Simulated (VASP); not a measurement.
# FeBrF in VASP: a series of runs

The runs below take FeBrF through single point, with PBE, r2SCAN.

All numbers are computed with VASP 6.6.1; they aren't measurements. Logs are shortened: lines on timing, memory, paths and dates and some standing lists are left out, and cuts for length are marked.

## (1) The cell of the first run

The cell holds a slab with vacuum, 3 atoms: a = 3.279 Å, b = 3.279 Å, c = 29.260 Å, α = 90.00°, β = 90.00°, γ = 120.00°.

## (2) Single point, PBE

Input file INCAR:

```
  PREC = Accurate
  ENCUT = 520
  EDIFF = 1E-6
  ISMEAR = 0
  SIGMA = 0.01
  LREAL = F
  LASPH = T
  NELM = 60
  ALGO = Normal
  ISIF = 2
  LWAVE = F
  LCHARG = F
  LDIPOL = T
  IDIPOL = 3
  DIPOL = 0.5 0.5 0.308
  GGA = PE
  NBANDS = 18
```

Input file KPOINTS:

```
Automatic mesh
0
Gamma
  12 12 1
```

Input file POSCAR:

```
FeBrF
1.0
    3.2785530654      0.0000000000      0.0000000000
   -1.6392765327      2.8393102423      0.0000000000
    0.0000000000      0.0000000000     29.2595166400
Fe F Br
1 1 1
Direct
    0.3333333333      0.6666666667      0.3088073770
    0.6666666667      0.3333333333      0.3513093658
    0.6666666667      0.3333333333      0.2626599502
```

Potentials or basis: VASP PAW PBE potentials, release 64 (Fe, F, Br).

On the command line:

```
$ cat potpaw_PBE.64/Fe/POTCAR potpaw_PBE.64/F/POTCAR potpaw_PBE.64/Br/POTCAR > POTCAR
$ mpirun -np 1 vasp_std > vasp.out
```

OUTCAR:

```text
PREC = Accurate
   ENCUT = 520
   EDIFF = 1E-6
   ISMEAR = 0
   LREAL = F
   LASPH = T
   NELM = 60
   ISIF = 2
   GGA = PE

 ion  position               nearest neighbor table
   1  0.333  0.667  0.309-   2 2.26   2 2.26   2 2.26   3 2.33   3 2.33   3 2.33
   2  0.667  0.333  0.351-   1 2.26   1 2.26   1 2.26
   3  0.667  0.333  0.263-   1 2.33   1 2.33   1 2.33

  LATTYP: Found a hexagonal cell.
 ALAT       =     3.2785530654
 C/A-ratio  =     8.9245212923

  Lattice vectors:

 A1 = (   3.2785530654,   0.0000000000,   0.0000000000)
 A2 = (  -1.6392765327,   2.8393102423,   0.0000000000)
 A3 = (   0.0000000000,   0.0000000000,  29.2595166400)

Analysis of symmetry for initial positions (statically):
=====================================================================
 Subroutine PRICEL returns:
 Original cell was already a primitive cell.

 Routine SETGRP: Setting up the symmetry group for a
 hexagonal supercell.

 Subroutine GETGRP returns: Found  6 space group operations
 (whereof  6 operations were pure point group operations)
 out of a pool of 24 trial point group operations.

The static configuration has the point symmetry C_3v.

Analysis of symmetry for dynamics (positions and initial velocities):
=====================================================================
 Subroutine PRICEL returns:
 Original cell was already a primitive cell.

 Routine SETGRP: Setting up the symmetry group for a
 hexagonal supercell.

 Subroutine GETGRP returns: Found  6 space group operations
 (whereof  6 operations were pure point group operations)
 out of a pool of 24 trial point group operations.

The dynamic configuration has the point symmetry C_3v.

 Subroutine INISYM returns: Found  6 space group operations
 (whereof  6 operations are pure point group operations),
 and found     1 'primitive' translations

----------------------------------------------------------------------------------------

                                     Primitive cell

  volume of cell :     272.3718

  direct lattice vectors                    reciprocal lattice vectors
     3.278553065  0.000000000  0.000000000     0.305012602  0.176099108  0.000000000
    -1.639276533  2.839310242  0.000000000     0.000000000  0.352198215  0.000000000
     0.000000000  0.000000000 29.259516640     0.000000000  0.000000000  0.034176915

  length of vectors
     3.278553065  3.278553065 29.259516640     0.352198215  0.352198215  0.034176915

  position of ions in fractional coordinates (direct lattice)
     0.333333333  0.666666667  0.308807377
     0.666666667  0.333333333  0.351309366
     0.666666667  0.333333333  0.262659950

  ion indices of the primitive-cell ions
   primitive index   ion index
                 1           1
                 2           2
                 3           3

----------------------------------------------------------------------------------------

 KPOINTS: Automatic mesh

Automatic generation of k-mesh.
 Grid dimensions read from file:
 generate k-points for:   12   12    1

 Generating k-lattice:

  Cartesian coordinates                     Fractional coordinates (reciprocal lattice)
     0.025417717  0.014674926  0.000000000     0.083333333  0.000000000  0.000000000
     0.000000000  0.029349851  0.000000000     0.000000000  0.083333333  0.000000000
     0.000000000  0.000000000  0.034176915     0.000000000  0.000000000  1.000000000

  Length of vectors
     0.029349851  0.029349851  0.034176915

  Shift w.r.t. Gamma in fractional coordinates (k-lattice)
     0.000000000  0.000000000  0.000000000

 Subroutine IBZKPT returns following result:
 ===========================================

 Found     19 irreducible k-points:

 Following reciprocal coordinates:
            Coordinates               Weight
  0.000000  0.000000  0.000000      1.000000
  0.083333  0.000000  0.000000      6.000000
  0.166667 -0.000000  0.000000      6.000000
  0.250000 -0.000000  0.000000      6.000000
  0.333333 -0.000000  0.000000      6.000000
  0.416667 -0.000000  0.000000      6.000000
[... 11 lines left out ...]
  0.333333  0.250000  0.000000     12.000000
  0.333333  0.333333  0.000000      2.000000
   k-points           NKPTS =     19   k-points in BZ     NKDIM =     19   number of bands    NBANDS=     18
   number of dos      NEDOS =    301   number of ions     NIONS =      3
   total plane-waves  NPLWV = 129024
   dimension x,y,z NGX =    24 NGY =   24 NGZ =  224
   dimension x,y,z NGXF=    48 NGYF=   48 NGZF=  448
   ions per type =               1   1   1
   NGX,Y,Z   is equivalent  to a cutoff of  12.17, 12.17, 12.73 a.u.
   NGXF,Y,Z  is equivalent  to a cutoff of  24.34, 24.34, 25.45 a.u.
 SYSTEM =  unknown system
   PREC   = accura    normal or accurate (medium, high low for compatibility)
   ISTART =      0    job   : 0-new  1-cont  2-samecut
   ICHARG =      2    charge: 1-file 2-atom 10-const
   ISPIN  =      1    spin polarized calculation?
   LNONCOLLINEAR =      F non collinear calculations
   LSORBIT =      F    spin-orbit coupling
   LASPH  =      T    aspherical Exc in radial PAW
   ENCUT  =  520.0 eV  38.22 Ry    6.18 a.u.   6.10  6.10 54.40*2*pi/ulx,y,z
   NELM   =     60;   NELMIN=  2; NELMDL= -5     # of ELM steps
   EDIFF  = 0.1E-05   stopping-criterion for ELM
   LREAL  =      F    real-space projection
   EDIFFG = 0.1E-04   stopping-criterion for IOM
   NSW    =      0    number of steps for IOM
   IBRION =     -1    ionic relax: 0-MD 1-quasi-New 2-CG
   NFREE  =      0    steps in history (QN), initial steepest desc. (CG)
   ISIF   =      2    stress and relaxation
   ISYM   =      2    0-nonsym 1-usesym 2-fastsym
   POTIM  = 0.5000    time-step for ionic-motion
   TEBEG  =    0.0;   TEEND  =   0.0 temperature during run
   PSTRESS=    0.0 pullay stress
   NELECT =      22.0000    total number of electrons
   NUPDOWN=      -1.0000    fix difference up-down
   EMIN   =  10.00;   EMAX   =-10.00  energy-range for DOS
   EFERMI =   0.00;   METHOD = LEGACY
   ISMEAR =     0;   SIGMA  =   0.01  broadening in eV -4-tet -1-fermi 0-gaus
   EFERMI_NEDOS =   21; number of points for ismear=-14 and -15
   IALGO  =     38    algorithm
   IMIX   =      4    mixing-type and parameters
     AMIX     =   0.40;   BMIX     =  1.00
     AMIX_MAG =   1.60;   BMIX_MAG =  1.00
  volume/ion in A,a.u.               =      90.79       612.69
  Fermi-wavevector in a.u.,A,eV,Ry     =   0.707666  1.337295  6.813677  0.500791
  Thomas-Fermi vector in A             =   1.793775
   LORBIT       =      0    0 simple, 1 ext, 2 COOP (PROOUT), +10 PAW based schemes
   GGA     = PE    functional components
   LHFCALC =     F    Hartree Fock is set to
   AEXX    =    0.0000 exact exchange contribution
   IVDW    =     0    specifies the selected vdW correction
   LEPSILON=     F    determine dielectric tensor
   LRPA    =     F    only Hartree local field effects (RPA)
 non-spin polarized calculation
 Gauss-broadening in eV      SIGMA  =   0.01
  energy-cutoff  :      520.00
  volume of cell :      272.37
 maximum number of plane-waves:      7416
   NGX = 13   NGY = 13   NGZ =109

 number of electron      22.0000009 magnetization

 dipolmoment           0.000000      0.000000      0.211739 electrons x Angstroem

 Free energy of the ion-electron system (eV)
  ---------------------------------------------------
  ext. energy  EPLUGINS =         0.00000000
  ---------------------------------------------------
  free energy    TOTEN  =       -12.51761842 eV

  energy without entropy =      -12.51761842  energy(sigma->0) =      -12.51761842

 E-fermi :  -3.9428     XC(G=0):  -2.1333

 val. band max:       -4.0647605451   @ k =   0.3333   0.3333   0.0000
 cond. band min:      -3.8484395832   @ k =   0.2500   0.0833   0.0000
 fundamental gap:      0.2163209619
 Fermi energy:        -3.9428068716

 k-point     1 :       0.0000    0.0000    0.0000
  band No.  band energies     occupation
      1     -26.1903      2.00000
      2     -22.0388      2.00000
      3     -10.8364      2.00000
      4      -8.1311      2.00000
      5      -8.1311      2.00000
      6      -7.3748      2.00000
[... 10 lines left out ...]
     17       0.8841      0.00000
     18       1.9050      0.00000

 k-point     2 :       0.0833    0.0000    0.0000
  band No.  band energies     occupation
      1     -26.1805      2.00000
      2     -21.9769      2.00000
      3     -10.7680      2.00000
      4      -8.3965      2.00000
      5      -8.1405      2.00000
      6      -7.5121      2.00000
[... 10 lines left out ...]
     17       1.0104      0.00000
     18       2.1537      0.00000

 k-point     3 :       0.1667   -0.0000    0.0000
  band No.  band energies     occupation
      1     -26.1536      2.00000
      2     -21.8003      2.00000
      3     -10.5765      2.00000
      4      -9.1337      2.00000
      5      -8.1886      2.00000
      6      -7.7809      2.00000
[... 10 lines left out ...]
     17       1.3765      0.00000
     18       2.5383      0.00000

 k-point     4 :       0.2500   -0.0000    0.0000
  band No.  band energies     occupation
      1     -26.1168      2.00000
      2     -21.5392      2.00000
      3     -10.3221      2.00000
      4     -10.0758      2.00000
      5      -8.3140      2.00000
      6      -8.0637      2.00000
[... 270 lines left out ...]
      4      -9.7812      2.00000
      5      -9.6912      2.00000
      6      -8.3756      2.00000
[... 10 lines left out ...]
     17       3.3357      0.00000
     18       4.0489      0.00000

 k-point    18 :       0.3333    0.2500    0.0000
  band No.  band energies     occupation
      1     -26.0309      2.00000
      2     -20.8100      2.00000
      3     -11.2917      2.00000
      4     -10.2013      2.00000
      5      -9.5811      2.00000
      6      -8.4008      2.00000
[... 10 lines left out ...]
     17       4.4554      0.00000
     18       4.6475      0.00000

 k-point    19 :       0.3333    0.3333    0.0000
  band No.  band energies     occupation
      1     -26.0262      2.00000
      2     -20.7646      2.00000
      3     -10.9087      2.00000
      4     -10.8003      2.00000
      5      -9.5439      2.00000
      6      -8.3875      2.00000
[... 10 lines left out ...]
     17       4.8199      0.00000
     18       4.8275      0.00000

------------------------ aborting loop because EDIFF is reached ----------------------------------------

 vacuum level on the upper side and lower side of the slab       (xc-potential included)         1.907        -2.092

  FORCE on cell =-STRESS in cart. coord.  units (eV):
  Direction    XX          YY          ZZ          XY          YZ          ZX
  --------------------------------------------------------------------------------------
  -------------------------------------------------------------------------------------
  Total        0.2178605      0.2178605     -0.4771425     -0.0000000      0.0000000      0.0000000
  in kB        1.2815241      1.2815241     -2.8067033     -0.0000000      0.0000000      0.0000000
  external PRESSURE =      -0.0812184 kB  Pullay stress =       0.0000000 kB

 VOLUME and BASIS-vectors are now :
 -----------------------------------------------------------------------------
  energy-cutoff  :      520.00
  volume of cell :      272.37
      direct lattice vectors                 reciprocal lattice vectors
     3.278553065  0.000000000  0.000000000     0.305012602  0.176099108  0.000000000
    -1.639276533  2.839310242  0.000000000     0.000000000  0.352198215  0.000000000
     0.000000000  0.000000000 29.259516640     0.000000000  0.000000000  0.034176915

 POSITION                                       TOTAL-FORCE (eV/Angst)
 -----------------------------------------------------------------------------------
     -0.00000      1.89287      9.03555         0.000000      0.000000     -0.511083
      1.63928      0.94644     10.27914         0.000000      0.000000      0.094436
      1.63928      0.94644      7.68530        -0.000000      0.000000      0.416647
 -----------------------------------------------------------------------------------
    total drift:                               -0.000001     -0.000000      0.000051

  FREE ENERGIE OF THE ION-ELECTRON SYSTEM (eV)
  ---------------------------------------------------
  free  energy   TOTEN  =       -12.5176184166 eV

  energy  without entropy=      -12.5176184166  energy(sigma->0) =      -12.51761842

 vacuum level on the upper side and lower side of the slab         3.527        -0.561
```

It took 2.1 min on 1 thread of Intel Xeon 8259CL, shared host; peak memory 0.37 GiB.

What came out:

```yaml
Free_energy: -12.5176 eV
Largest_force: 0.511 eV/Å
Band_gap_on_the_k_mesh: 0.22 eV (least direct gap 0.30 eV)
```

Forces in eV/Å, atoms in the order of the input:
```
Fe   0.000  0.000 -0.511
F    0.000  0.000  0.094
Br   0.000  0.000  0.417
```

Levels at points of the mesh, in eV from the valence-band top:
```tsv
k point	band 8	band 9	band 10	band 11	band 12	band 13	band 14	band 15
(0.00, 0.00, 0.00)	-2.89	-0.77	-0.32	-0.32	0.68	0.68	2.67	3.66
(0.50, 0.00, 0.00)	-2.86	-1.25	-0.21	-0.10	0.38	0.71	4.41	5.31
```

Caveat: semilocal functionals underestimate gaps, and a narrow one can read as zero; the run has no spin polarisation. Spin polarisation is off, so any magnetic state and its effect on volume and gap are missing.

## (3) Single point, r2SCAN

POSCAR is that of step 2.

Input file INCAR.step1:

```
SYSTEM = FeBrF
PREC     = Accurate       ! precision mode
ENCUT    = 520            ! plane-wave cutoff, eV
ISMEAR   = 0              ! smearing method
SIGMA    = 0.01           ! smearing width, eV
LREAL    = .False.        ! projectors in reciprocal space
LASPH    = .True.         ! aspherical terms in the spheres
NELM     = 60             ! most SCF steps
LDIPOL   = .True.       
IDIPOL   = 3            
DIPOL    = 0.5 0.5 0.308
NBANDS   = 18             ! bands
GGA      = PE             ! functional
ALGO     = Normal         ! electronic algorithm
EDIFF    = 1E-4           ! SCF threshold, eV
LWAVE    = .True.         ! write WAVECAR
LCHARG   = .False.        ! write CHGCAR
```

Input file INCAR.step2:

```
SYSTEM = FeBrF
PREC     = Accurate       ! precision mode
ENCUT    = 520            ! plane-wave cutoff, eV
EDIFF    = 1E-6           ! SCF threshold, eV
ISMEAR   = 0              ! smearing method
SIGMA    = 0.01           ! smearing width, eV
LREAL    = .False.        ! projectors in reciprocal space
LASPH    = .True.         ! aspherical terms in the spheres
NELM     = 60             ! most SCF steps
ALGO     = Normal         ! electronic algorithm
ISIF     = 2              ! what is computed and relaxed
LWAVE    = .False.        ! write WAVECAR
LCHARG   = .False.        ! write CHGCAR
LDIPOL   = .True.       
IDIPOL   = 3            
DIPOL    = 0.5 0.5 0.308
METAGGA  = R2SCAN         ! meta-GGA
LMIXTAU  = .True.       
NBANDS   = 18             ! bands
ISTART   = 1
```

Input file KPOINTS:

```
Automatic mesh
0
Gamma
  12 12 1
  0 0 0
```

Potentials or basis: VASP PAW PBE potentials, release 64 (Fe, F, Br).

On the command line:

```
$ cat potpaw_PBE.64/Fe/POTCAR potpaw_PBE.64/F/POTCAR potpaw_PBE.64/Br/POTCAR > POTCAR
$ cp INCAR.step1 INCAR
$ mpirun -np 1 vasp_std > vasp.out
$ cp INCAR.step2 INCAR
$ mpirun -np 1 vasp_std > vasp.out
```

Wall time 9.8 min (1 thread of Intel Xeon 8259CL, shared host); peak memory 0.44 GiB.

Results (log left out):

| Quantity | Value |
| --- | --- |
| Free energy | -31.5984 eV |
| Largest force | 0.056 eV/Å |
| Band gap on the k mesh | 0.82 eV (least direct gap 0.90 eV) |

Forces on the atoms (eV/Å):
```
Fe   0.000  0.000  0.056
F    0.000  0.000 -0.018
Br   0.000  0.000 -0.038
```

Levels at points of the mesh, in eV from the valence-band top:
| k point | band 7 | band 8 | band 9 | band 10 | band 11 | band 12 | band 13 | band 14 | band 15 | band 16 |
| --- | --- | --- | --- | --- | --- | --- | --- | --- | --- | --- |
| (0.00, 0.00, 0.00) | -3.16 | -2.79 | -0.90 | -0.25 | -0.25 | 1.32 | 1.32 | 3.59 | 4.35 | 4.81 |
| (0.50, 0.00, 0.00) | -3.64 | -2.75 | -1.30 | -0.26 | -0.02 | 1.07 | 1.36 | 5.17 | 6.07 | 8.61 |

Caveat: the PAW data sets were made with another functional, which shifts forces and pressure a little; the run has no spin polarisation.
